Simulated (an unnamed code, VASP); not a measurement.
## Hg: VASP beside the unnamed code

```xyz
3
Lattice="3.5843 -0.1072 -0.1716 -1.6884 3.1643 0.1537 -1.4090 -1.1799 8.4543" Properties=species:S:1:pos:R:3 pbc="T T T"
Hg    0.2125    2.0054    2.8653
Hg    0.2745   -0.1281    5.5711
Hg    0.0000    0.0000    0.0000
```

Alike in both runs: functional PBE; k mesh 10 × 10 × 4; occupations gaussian, width 0.01 eV; no spin polarisation.

The unnamed code relaxed the structure, and its values are those at the end. VASP's run is a single point on that final structure, the one shown.

|  | VASP | unnamed code |
| --- | --- | --- |
| version | VASP 6.6.1 | unnamed code |
| potentials or method | VASP PAW PBE potentials, release 64 (Hg) | scalar-relativistic, plane waves, PAW |
| plane-wave cutoff (eV) | 500 | 420 |
| valence electrons in the cell | 36 | 60 |

The unnamed code gave:

| Quantity | Value |
| --- | --- |
| gap on the k mesh at the Fermi level (eV) | 0.34 |
| least direct gap on the mesh (eV) | 1.16 |
| pressure (GPa) | 0.0 |

What did VASP give for the same quantities?

gap on the k mesh at the Fermi level (eV): 0.35; least direct gap on the mesh (eV): 1.17; pressure (GPa): 0.0.

VASP's potentials hold 36 valence electrons a cell and the unnamed code's 60, so a difference there can come from the potentials and not from the codes.

Neither program's run includes spin-orbit coupling.

Time and hardware:

- unnamed code: 32 s of wall time on 2 threads of an Arm Neoverse V1, started by `dft run input.yaml --threads 2 --pin off --max-ram 5120MiB --backend cpu --events-out ev --progress --plain --runs-dir out`.

Each run was timed once on a shared host, so it is rough. The unnamed code's time covers its whole relaxation, of 2 steps. The unnamed code was a development build.
